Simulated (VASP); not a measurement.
# TaAl2F (Amm2) in VASP: single point with PBE

Aim: the single point of TaAl2F with PBE.

Program: VASP 6.6.1. These are calculated values, not measurements. Logs are shortened: lines on timing, memory, paths and dates and some standing lists are left out, and cuts for length are marked.

## (1) The cell of the first run

Symmetry: Amm2, No. 38, orthorhombic system. The conventional cell has a = 4.326 Å, b = 2.851 Å, c = 10.494 Å, α = 90.00°, β = 90.00°, γ = 90.00°. Within 3.6 Å of Ta (site symmetry mm2) lie 7 Al at 2.72 to 2.90 Å and 2 Ta at 2.85 Å and 2 F at 3.18 Å. Al (site symmetry mm2) has 1 F at 1.84 Å within 2.4 Å. Al (site symmetry mm2) has 4 F at 2.60 Å and 3 Ta at 2.72 to 2.90 Å and 6 Al at 2.85 to 3.07 Å within 3.4 Å. Within 2.4 Å of F (site symmetry mm2) lie 1 Al at 1.84 Å.

The cell was generated, and may not be a known phase.

## (2) Single point, PBE

Input file INCAR:

```
SYSTEM = TaAl2F
PREC = Accurate
ENCUT = 600
EDIFF = 1E-6
ISMEAR = 0
SIGMA = 0.2
LREAL = .False.
LASPH = .True.
NELM = 120
ALGO = Normal
ISIF = 2
LWAVE = .False.
LCHARG = .True.
GGA = PE
LELF = .True.
LVHAR = .True.
NBANDS = 20
GGA_COMPAT = .False.
```

Input file KPOINTS:

```
Automatic mesh
0
Gamma
  5 6 6
  0 0 0
```

Input file POSCAR:

```
TaAl2F
1.0
    4.3259759718      0.0000000000      0.0000000000
    0.0000000000      1.4255052193      5.2469891697
    0.0000000000     -1.4255052193      5.2469891697
Ta Al F
1 2 1
Direct
    0.5000000000      0.5899630677      0.5899630677
    0.0000000000      0.1927344366      0.1927344366
    0.5000000000      0.8495611706      0.8495611706
    0.0000000000      0.3677413251      0.3677413251
```

Potentials or basis: VASP PAW PBE potentials, release 64 (Ta_pv, Al, F).

Command:

```bash
$ cat potpaw_PBE.64/Ta_pv/POTCAR potpaw_PBE.64/Al/POTCAR potpaw_PBE.64/F/POTCAR > POTCAR
$ mpirun -np 1 vasp_std > vasp.out
```

OUTCAR:

```text
SYSTEM = TaAl2F
   PREC = Accurate
   ENCUT = 600
   EDIFF = 1E-6
   ISMEAR = 0
   LREAL = .False.
   LASPH = .True.
   NELM = 120
   ISIF = 2
   GGA = PE

 ion  position               nearest neighbor table
   1  0.500  0.590  0.590-   3 2.72   2 2.81   2 2.81   2 2.81   2 2.81   3 2.90   3 2.90
   2  0.000  0.193  0.193-   4 1.84   1 2.81   1 2.81   1 2.81   1 2.81   3 3.07   3 3.07   3 3.07
                             3 3.07
   3  0.500  0.850  0.850-   4 2.60   4 2.60   4 2.60   4 2.60   1 2.72   1 2.90   1 2.90   2 3.07
                             2 3.07   2 3.07   2 3.07
   4  0.000  0.368  0.368-   2 1.84   3 2.60   3 2.60   3 2.60   3 2.60

  LATTYP: Found a base centered orthorhombic cell.
 ALAT       =     2.8510104386
 B/A-ratio  =     3.6807926752
 C/A-ratio  =     1.5173483454

  Lattice vectors:

 A1 = (   0.0000000000,   1.4255052193,  -5.2469891697)
 A2 = (   0.0000000000,   1.4255052193,   5.2469891697)
 A3 = (   4.3259759718,   0.0000000000,   0.0000000000)

Analysis of symmetry for initial positions (statically):
=====================================================================
 Subroutine PRICEL returns:
 Original cell was already a primitive cell.

 Routine SETGRP: Setting up the symmetry group for a
 base centered orthorhombic supercell.

 Subroutine GETGRP returns: Found  4 space group operations
 (whereof  4 operations were pure point group operations)
 out of a pool of  8 trial point group operations.

The static configuration has the point symmetry C_2v.

Analysis of symmetry for dynamics (positions and initial velocities):
=====================================================================
 Subroutine PRICEL returns:
 Original cell was already a primitive cell.

 Routine SETGRP: Setting up the symmetry group for a
 base centered orthorhombic supercell.

 Subroutine GETGRP returns: Found  4 space group operations
 (whereof  4 operations were pure point group operations)
 out of a pool of  8 trial point group operations.

The dynamic configuration has the point symmetry C_2v.

 Subroutine INISYM returns: Found  4 space group operations
 (whereof  4 operations are pure point group operations),
 and found     1 'primitive' translations

----------------------------------------------------------------------------------------

                                     Primitive cell

  volume of cell :      64.7132

  direct lattice vectors                    reciprocal lattice vectors
     4.325975972  0.000000000  0.000000000     0.231161709  0.000000000  0.000000000
     0.000000000  1.425505219  5.246989170     0.000000000  0.350752837  0.095292745
[... 94 lines left out ...]
   NFREE  =      0    steps in history (QN), initial steepest desc. (CG)
   ISIF   =      2    stress and relaxation
   ISYM   =      2    0-nonsym 1-usesym 2-fastsym
   POTIM  = 0.5000    time-step for ionic-motion
   TEBEG  =    0.0;   TEEND  =   0.0 temperature during run
   PSTRESS=    0.0 pullay stress
   NELECT =      24.0000    total number of electrons
   NUPDOWN=      -1.0000    fix difference up-down
   EMIN   =  10.00;   EMAX   =-10.00  energy-range for DOS
   EFERMI =   0.00;   METHOD = LEGACY
   ISMEAR =     0;   SIGMA  =   0.20  broadening in eV -4-tet -1-fermi 0-gaus
   EFERMI_NEDOS =   21; number of points for ismear=-14 and -15
   IALGO  =     38    algorithm
   IMIX   =      4    mixing-type and parameters
     AMIX     =   0.40;   BMIX     =  1.00
     AMIX_MAG =   1.60;   BMIX_MAG =  1.00
  volume/ion in A,a.u.               =      16.18       109.18
  Fermi-wavevector in a.u.,A,eV,Ry     =   1.176199  2.222694 18.822906  1.383445
  Thomas-Fermi vector in A             =   2.312567
   LORBIT       =      0    0 simple, 1 ext, 2 COOP (PROOUT), +10 PAW based schemes
   GGA     = PE    functional components
   LHFCALC =     F    Hartree Fock is set to
   AEXX    =    0.0000 exact exchange contribution
   IVDW    =     0    specifies the selected vdW correction
   LEPSILON=     F    determine dielectric tensor
   LRPA    =     F    only Hartree local field effects (RPA)
 non-spin polarized calculation
 Gauss-broadening in eV      SIGMA  =   0.20
  energy-cutoff  :      600.00
  volume of cell :       64.71
 maximum number of plane-waves:      2198
 NGX is ok and might be reduce to    36
   NGX = 17   NGY = 21   NGZ = 21

 number of electron      23.9999997 magnetization

 Free energy of the ion-electron system (eV)
  ---------------------------------------------------
  ext. energy  EPLUGINS =         0.00000000
  ---------------------------------------------------
  free energy    TOTEN  =       -23.80743857 eV

  energy without entropy =      -23.78579885  energy(sigma->0) =      -23.79661871

 E-fermi :   5.6322     XC(G=0): -10.5245

 val. band max:        5.5939263176   @ k =   0.2000  -0.3333   0.3333
 cond. band min:       5.6725309325   @ k =   0.0000   0.5000  -0.0000
 fundamental gap:      0.0786046149
 Fermi energy:         5.6322021088

 k-point     1 :       0.0000    0.0000    0.0000
  band No.  band energies     occupation
      1     -28.8046      2.00000
      2     -28.6047      2.00000
      3     -28.0503      2.00000
      4     -19.2593      2.00000
      5      -2.8683      2.00000
      6      -1.5484      2.00000
[... 541 lines left out ...]
     19      11.8957      0.00000
     20      12.7946      0.00000

 [... further k-points ...]

------------------------ aborting loop because EDIFF is reached ----------------------------------------

  FORCE on cell =-STRESS in cart. coord.  units (eV):
  Direction    XX          YY          ZZ          XY          YZ          ZX
  --------------------------------------------------------------------------------------
  -------------------------------------------------------------------------------------
  Total       -0.0062362      0.0089028      0.0981639      0.0000000      0.0000000      0.0000000
  in kB       -0.1543954      0.2204154      2.4303533      0.0000000      0.0000000      0.0000000
  external PRESSURE =       0.8321244 kB  Pullay stress =       0.0000000 kB

 VOLUME and BASIS-vectors are now :
 -----------------------------------------------------------------------------
  energy-cutoff  :      600.00
  volume of cell :       64.71
      direct lattice vectors                 reciprocal lattice vectors
     4.325975972  0.000000000  0.000000000     0.231161709  0.000000000  0.000000000
     0.000000000  1.425505219  5.246989170     0.000000000  0.350752837  0.095292745
     0.000000000 -1.425505219  5.246989170     0.000000000 -0.350752837  0.095292745

 POSITION                                       TOTAL-FORCE (eV/Angst)
 -----------------------------------------------------------------------------------
      2.16299      0.00000      6.19106         0.000000      0.000000     -0.011766
      0.00000      0.00000      2.02255         0.000000      0.000000     -0.071015
      2.16299      0.00000      8.91528         0.000000      0.000000      0.015563
      0.00000      0.00000      3.85907         0.000000      0.000000      0.067218
 -----------------------------------------------------------------------------------
    total drift:                                0.000000      0.000000      0.000147

  FREE ENERGIE OF THE ION-ELECTRON SYSTEM (eV)
  ---------------------------------------------------
  free  energy   TOTEN  =       -23.8074385655 eV

  energy  without entropy=      -23.7857988463  energy(sigma->0) =      -23.79661871
```

stdout:

```text
POSCAR found type information on POSCAR TaAlF
 POSCAR found :  3 types and       4 ions
 scaLAPACK will be used
 LDA part: xc-table for (Slater+PW92), standard interpolation
 POSCAR, INCAR and KPOINTS ok, starting setup
 FFT: planning ... GRIDC
 FFT: planning ... GRID_SOFT
 FFT: planning ... GRID
 WAVECAR not read
 entering main loop
```

It took 2 min on 1 thread of Intel Xeon 8481C, shared host; peak memory 0.31 GiB.

What came out:

```
Free energy            : -23.8074 eV
Pressure               : 0.1 GPa
Largest force          : 0.071 eV/Å
Band gap on the k mesh : zero (bands 12 and 13 overlap by 0.22 eV)
```

Forces in eV/Å, atoms in the order of the input:
```
Ta   0.000  0.000 -0.012
Al   0.000  0.000 -0.071
Al   0.000  0.000  0.016
F    0.000  0.000  0.067
```

Caveat: the k points lie up to 0.38 Å⁻¹ apart; spin-orbit coupling is left out, which moves the levels of the heavy elements.

The gap in the log of VASP goes by the Fermi energy; the results here count the filled bands.